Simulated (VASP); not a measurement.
# CaH20Cl2O10 in VASP: single point with LDA

Aim: the single point of CaH20Cl2O10 with LDA.

All numbers are computed with VASP 6.6.1; they aren't measurements. Logs are shortened: lines on timing, memory, paths and dates and some standing lists are left out, and cuts for length are marked.

## Step 1: The cell of the first run

The cell holds a disordered packing, 33 atoms: a = 7.807 Å, b = 7.807 Å, c = 7.807 Å, α = 90.00°, β = 90.00°, γ = 90.00°.

## Step 2: Single point, LDA

The input, INCAR:

```
PREC = Accurate ; ENCUT = 520
EDIFF = 1E-6 ; ISMEAR = -1
SIGMA = 0.02 ; LREAL = Auto
LASPH = True ; NELM = 120
ALGO = Normal ; ISIF = 2
LWAVE = False ; LCHARG = False
NBANDS = 74 ; GGA_COMPAT = False
```

The input, KPOINTS:

```
regular mesh
0
Gamma
  1 1 1
```

The input, POSCAR:

```
CaH20Cl2O10
1.0
    7.8068320000      0.0000000000      0.0000000000
    0.0000000000      7.8068320000      0.0000000000
    0.0000000000      0.0000000000      7.8068320000
O H Ca Cl
10 20 1 2
Direct
    0.8641021095      0.8210500751      0.5472898610
    0.1400568118      0.1005913794     -0.0930723243
    0.9305054855      0.5267437547      0.4092056804
    0.6257595911      0.4294956008      0.4697552093
    0.8705579933      0.0064558838      0.2105207336
    0.3234218438      0.2532269171      0.5536048425
    0.6573985453      0.7133239194      0.1925877232
    0.4962704462      0.2321812484      0.1935099923
   -0.0522875348      0.4986401654      1.0257810082
    0.7257617430      0.2380735233      0.8730301869
    0.7450269200      0.8600671822      0.5377469376
    0.9329136326      0.8971116581      0.6191884237
    0.1945603543      0.0209944315     -0.1623065541
    0.2349352465      0.1655857331     -0.0420272910
    1.0357594476      0.5943255856      0.3759527552
    0.8534575869      0.5653509644      0.4997673832
    0.6296408069      0.5312654352      0.5317009512
    0.5217225118      0.3575586102      0.4840503805
    0.9697659691     -0.0684784814      0.2323605785
    0.7987106678     -0.0801861754      0.2648449461
    0.3682927979      0.1151939737      0.5590872200
    0.2157341160      0.2085737211      0.4906087386
    0.6404646597      0.7487416150      0.0767020476
    0.5414360140      0.7173204188      0.2587733411
    0.3618369141      0.2448624487      0.2344356840
    0.4791572305      0.1042548373      0.1477680063
    0.0871031937      0.4985505004      1.1166245156
   -0.0156017191      0.5382977372      0.9208857063
    0.6943917840      0.2459768572      0.7517774175
    0.8460025783      0.2213061585      0.8698662915
    0.7644458085      0.4056831247      0.1939198897
    0.2178476493      0.6188681913      0.2648577554
    0.3794881201      0.8739396467      0.6485217051
```

Potentials or basis: VASP PAW LDA potentials, release 64 (O, H, Ca_sv, Cl).

Started as:

```sh
> cat potpaw_LDA.64/O/POTCAR potpaw_LDA.64/H/POTCAR potpaw_LDA.64/Ca_sv/POTCAR potpaw_LDA.64/Cl/POTCAR > POTCAR
> mpirun -np 1 vasp_gam > vasp.out
```

OUTCAR:

```text
PREC = Accurate
   ENCUT = 520
   EDIFF = 1E-6
   ISMEAR = -1
   LREAL = Auto
   LASPH = True
   NELM = 120
   ISIF = 2

 ion  position               nearest neighbor table
   1  0.864  0.821  0.547-  12 0.98  11 0.98
   2  0.140  0.101  0.907-  13 0.93  14 0.98
   3  0.931  0.527  0.409-  16 0.98  15 1.01  31 2.32
   4  0.626  0.429  0.470-  17 0.93  18 0.99  31 2.42
   5  0.871  0.006  0.211-  20 0.98  19 0.99
   6  0.323  0.253  0.554-  22 1.03  21 1.13
   7  0.657  0.713  0.193-  23 0.96  24 1.04  31 2.54
   8  0.496  0.232  0.194-  26 1.07  25 1.10  31 2.49
   9  0.948  0.499  0.026-  28 0.92  27 1.30  31 2.07
  10  0.726  0.238  0.873-  30 0.95  29 0.98
  11  0.745  0.860  0.538-   1 0.98
  12  0.933  0.897  0.619-   1 0.98
  13  0.195  0.021  0.838-   2 0.93
  14  0.235  0.166  0.958-   2 0.98
  15  0.036  0.594  0.376-   3 1.01  32 1.68
  16  0.853  0.565  0.500-   3 0.98
  17  0.630  0.531  0.532-   4 0.93
  18  0.522  0.358  0.484-   4 0.99
  19  0.970  0.932  0.232-   5 0.99
  20  0.799  0.920  0.265-   5 0.98
  21  0.368  0.115  0.559-   6 1.13
  22  0.216  0.209  0.491-   6 1.03
  23  0.640  0.749  0.077-   7 0.96
  24  0.541  0.717  0.259-   7 1.04
  25  0.362  0.245  0.234-   8 1.10
  26  0.479  0.104  0.148-   8 1.07
  27  0.087  0.499  0.117-   9 1.30
  28  0.984  0.538  0.921-   9 0.92
  29  0.694  0.246  0.752-  10 0.98
  30  0.846  0.221  0.870-  10 0.95
  31  0.764  0.406  0.194-   9 2.07   3 2.32   4 2.42   8 2.49   7 2.54
  32  0.218  0.619  0.265-  15 1.68
  33  0.379  0.874  0.649-

  LATTYP: Found a simple cubic cell.
 ALAT       =     7.8068320000

  Lattice vectors:

 A1 = (   7.8068320000,   0.0000000000,   0.0000000000)
 A2 = (   0.0000000000,   7.8068320000,   0.0000000000)
 A3 = (   0.0000000000,   0.0000000000,   7.8068320000)

Analysis of symmetry for initial positions (statically):
=====================================================================
 Subroutine PRICEL returns:
 Original cell was already a primitive cell.

 Routine SETGRP: Setting up the symmetry group for a
 simple cubic supercell.

 Subroutine GETGRP returns: Found  1 space group operations
 (whereof  1 operations were pure point group operations)
 out of a pool of 48 trial point group operations.

The static configuration has the point symmetry C_1 .

Analysis of symmetry for dynamics (positions and initial velocities):
=====================================================================
 Subroutine PRICEL returns:
 Original cell was already a primitive cell.

 Routine SETGRP: Setting up the symmetry group for a
 simple cubic supercell.

 Subroutine GETGRP returns: Found  1 space group operations
 (whereof  1 operations were pure point group operations)
 out of a pool of 48 trial point group operations.

The dynamic configuration has the point symmetry C_1 .

 Subroutine INISYM returns: Found  1 space group operations
 (whereof  1 operations are pure point group operations),
 and found     1 'primitive' translations

----------------------------------------------------------------------------------------

                                     Primitive cell

  volume of cell :     475.8001

  direct lattice vectors                    reciprocal lattice vectors
     7.806832000  0.000000000  0.000000000     0.128092932  0.000000000  0.000000000
     0.000000000  7.806832000  0.000000000     0.000000000  0.128092932  0.000000000
     0.000000000  0.000000000  7.806832000     0.000000000  0.000000000  0.128092932

  length of vectors
     7.806832000  7.806832000  7.806832000     0.128092932  0.128092932  0.128092932

  position of ions in fractional coordinates (direct lattice)
     0.864102110  0.821050075  0.547289861
     0.140056812  0.100591379  0.906927676
     0.930505485  0.526743755  0.409205680
     0.625759591  0.429495601  0.469755209
     0.870557993  0.006455884  0.210520734
     0.323421844  0.253226917  0.553604843
[... 25 lines left out ...]
     0.217847649  0.618868191  0.264857755
     0.379488120  0.873939647  0.648521705

  ion indices of the primitive-cell ions
   primitive index   ion index
                 1           1
                 2           2
                 3           3
                 4           4
                 5           5
                 6           6
[... 25 lines left out ...]
                32          32
                33          33

----------------------------------------------------------------------------------------

 KPOINTS: regular mesh

Automatic generation of k-mesh.
 Grid dimensions read from file:
 generate k-points for:    1    1    1

 Generating k-lattice:

  Cartesian coordinates                     Fractional coordinates (reciprocal lattice)
     0.128092932  0.000000000  0.000000000     1.000000000  0.000000000  0.000000000
     0.000000000  0.128092932  0.000000000     0.000000000  1.000000000  0.000000000
     0.000000000  0.000000000  0.128092932     0.000000000  0.000000000  1.000000000

  Length of vectors
     0.128092932  0.128092932  0.128092932

  Shift w.r.t. Gamma in fractional coordinates (k-lattice)
     0.000000000  0.000000000  0.000000000

 Subroutine IBZKPT returns following result:
 ===========================================

 Found      1 irreducible k-points:

 Following reciprocal coordinates:
            Coordinates               Weight
  0.000000  0.000000  0.000000      1.000000
   k-points           NKPTS =      1   k-points in BZ     NKDIM =      1   number of bands    NBANDS=     74
   number of dos      NEDOS =    301   number of ions     NIONS =     33
   total plane-waves  NPLWV = 216000
   dimension x,y,z NGX =    60 NGY =   60 NGZ =   60
   dimension x,y,z NGXF=   120 NGYF=  120 NGZF=  120
   ions per type =              10  20   1   2
   NGX,Y,Z   is equivalent  to a cutoff of  12.78, 12.78, 12.78 a.u.
   NGXF,Y,Z  is equivalent  to a cutoff of  25.55, 25.55, 25.55 a.u.
 SYSTEM =  unknown system
   PREC   = accura    normal or accurate (medium, high low for compatibility)
   ISTART =      0    job   : 0-new  1-cont  2-samecut
   ICHARG =      2    charge: 1-file 2-atom 10-const
   ISPIN  =      1    spin polarized calculation?
   LNONCOLLINEAR =      F non collinear calculations
   LSORBIT =      F    spin-orbit coupling
   LASPH  =      T    aspherical Exc in radial PAW
   ENCUT  =  520.0 eV  38.22 Ry    6.18 a.u.  14.52 14.52 14.52*2*pi/ulx,y,z
   NELM   =    120;   NELMIN=  2; NELMDL= -5     # of ELM steps
   EDIFF  = 0.1E-05   stopping-criterion for ELM
   LREAL  =      T    real-space projection
   EDIFFG = 0.1E-04   stopping-criterion for IOM
   NSW    =      0    number of steps for IOM
   IBRION =     -1    ionic relax: 0-MD 1-quasi-New 2-CG
   NFREE  =      0    steps in history (QN), initial steepest desc. (CG)
   ISIF   =      2    stress and relaxation
   ISYM   =      2    0-nonsym 1-usesym 2-fastsym
   POTIM  = 0.5000    time-step for ionic-motion
   TEBEG  =    0.0;   TEEND  =   0.0 temperature during run
   PSTRESS=    0.0 pullay stress
   NELECT =     104.0000    total number of electrons
   NUPDOWN=      -1.0000    fix difference up-down
   EMIN   =  10.00;   EMAX   =-10.00  energy-range for DOS
   EFERMI =   0.00;   METHOD = LEGACY
   ISMEAR =    -1;   SIGMA  =   0.02  broadening in eV -4-tet -1-fermi 0-gaus
   EFERMI_NEDOS =   21; number of points for ismear=-14 and -15
   IALGO  =     38    algorithm
   IMIX   =      4    mixing-type and parameters
     AMIX     =   0.40;   BMIX     =  1.00
     AMIX_MAG =   1.60;   BMIX_MAG =  1.00
  volume/ion in A,a.u.               =      14.42        97.30
  Fermi-wavevector in a.u.,A,eV,Ry     =   0.986153  1.863560 13.231644  0.972498
  Thomas-Fermi vector in A             =   2.117513
   LORBIT       =      0    0 simple, 1 ext, 2 COOP (PROOUT), +10 PAW based schemes
   GGA     = CA    functional components
   LHFCALC =     F    Hartree Fock is set to
   AEXX    =    0.0000 exact exchange contribution
   IVDW    =     0    specifies the selected vdW correction
   LEPSILON=     F    determine dielectric tensor
   LRPA    =     F    only Hartree local field effects (RPA)
 non-spin polarized calculation
  energy-cutoff  :      520.00
  volume of cell :      475.80
 maximum number of plane-waves:      6447
 NGX is ok and might be reduce to    60

 number of electron     104.0000000 magnetization

 Free energy of the ion-electron system (eV)
  ---------------------------------------------------
  ext. energy  EPLUGINS =         0.00000000
  ---------------------------------------------------
  free energy    TOTEN  =      -163.57414413 eV

  energy without entropy =     -163.57414413  energy(sigma->0) =     -163.57414413

 E-fermi :  -2.3622     XC(G=0):  -6.7601

 val. band max:       -2.8507640661   @ k =   0.0000   0.0000   0.0000
 cond. band min:      -0.1272809959   @ k =   0.0000   0.0000   0.0000
 fundamental gap:      2.7234830702
 Fermi energy:        -2.3621535903

 k-point     1 :       0.0000    0.0000    0.0000
  band No.  band energies     occupation
      1     -41.2729      2.00000
      2     -23.3518      2.00000
      3     -23.1894      2.00000
      4     -22.9635      2.00000
      5     -22.6262      2.00000
      6     -22.5349      2.00000
[... 56 lines left out ...]
     63       3.6615      0.00000
     64       3.7963      0.00000
 [bands above 64 left out]

------------------------ aborting loop because EDIFF is reached ----------------------------------------

  FORCE on cell =-STRESS in cart. coord.  units (eV):
  Direction    XX          YY          ZZ          XY          YZ          ZX
  --------------------------------------------------------------------------------------
  -------------------------------------------------------------------------------------
  Total       -6.4238891     -8.5789048     -1.4821604     -0.6530424     -2.1833235     -5.7841639
  in kB      -21.6313746    -28.8880302     -4.9909278     -2.1990115     -7.3519774    -19.4772068
  external PRESSURE =     -18.5034442 kB  Pullay stress =       0.0000000 kB

 VOLUME and BASIS-vectors are now :
 -----------------------------------------------------------------------------
  energy-cutoff  :      520.00
  volume of cell :      475.80
      direct lattice vectors                 reciprocal lattice vectors
     7.806832000  0.000000000  0.000000000     0.128092932  0.000000000  0.000000000
     0.000000000  7.806832000  0.000000000     0.000000000  0.128092932  0.000000000
     0.000000000  0.000000000  7.806832000     0.000000000  0.000000000  0.128092932

 POSITION                                       TOTAL-FORCE (eV/Angst)
 -----------------------------------------------------------------------------------
      6.74590      6.40980      4.27260        -0.208141     -0.288483     -0.211809
      1.09340      0.78530      7.08023        -1.402581      2.372776      2.311788
      7.26430      4.11220      3.19460        -1.323470     -1.842532     -0.517304
      4.88520      3.35300      3.66730         0.524092     -2.581548     -1.935456
      6.79630      0.05040      1.64350         0.476870     -0.343867      0.353845
      2.52490      1.97690      4.32190        -0.480373     -3.895920     -1.700372
[... 25 lines left out ...]
      1.70070      4.83140      2.06770         1.268806     -0.260524     -1.387396
      2.96260      6.82270      5.06290         0.223505      0.477014     -0.240324
 -----------------------------------------------------------------------------------
    total drift:                               -0.005117     -0.002114     -0.001744

  FREE ENERGIE OF THE ION-ELECTRON SYSTEM (eV)
  ---------------------------------------------------
  free  energy   TOTEN  =      -163.5741441301 eV

  energy  without entropy=     -163.5741441301  energy(sigma->0) =     -163.57414413
```

Wall time 85 s (1 thread of Intel Xeon 8481C, shared host); peak memory 0.37 GiB.

Results:

```
Free energy            : -163.5741 eV
Pressure               : -1.9 GPa
Largest force          : 5.165 eV/Å
Band gap on the k mesh : 2.72 eV
```

Forces in eV/Å, atoms in the order of the input:
```
O   -0.208 -0.288 -0.212
O   -1.403  2.373  2.312
O   -1.323 -1.843 -0.517
O    0.524 -2.582 -1.935
O    0.477 -0.344  0.354
O   -0.480 -3.896 -1.700
O   -1.421 -0.803  2.450
O   -4.234 -2.950 -0.226
O    2.142 -1.215  3.723
O   -1.454  0.367  0.049
H    0.124  0.390  0.522
H   -0.356  0.064 -0.002
H    1.713 -2.362 -2.193
H   -0.298  0.037 -0.341
H   -0.321  0.343  0.781
H    1.006  0.645 -0.066
H   -0.840  1.994  1.585
H   -0.906  0.369  0.460
H    0.910  0.719 -0.540
H   -1.391 -0.023  0.076
H   -0.315  2.061  0.832
H    1.209  1.533  0.975
H   -0.436  0.533 -1.083
H    1.427 -0.122 -1.360
H    3.574  0.472 -0.438
H    1.077  2.763  0.731
H   -1.885  1.247 -0.983
H    1.026  1.042 -2.864
H   -0.317  0.118  0.134
H    2.002 -0.421  0.154
Ca  -1.114 -0.439  0.952
Cl   1.269 -0.261 -1.387
Cl   0.224  0.477 -0.240
```

Stress tensor (GPa, compression positive):
```
-2.16 -0.22 -1.95
-0.22 -2.89 -0.74
-1.95 -0.74 -0.50
```

Caveat: the k points lie up to 0.80 Å⁻¹ apart; the atoms stand as in a frame of molecular dynamics.
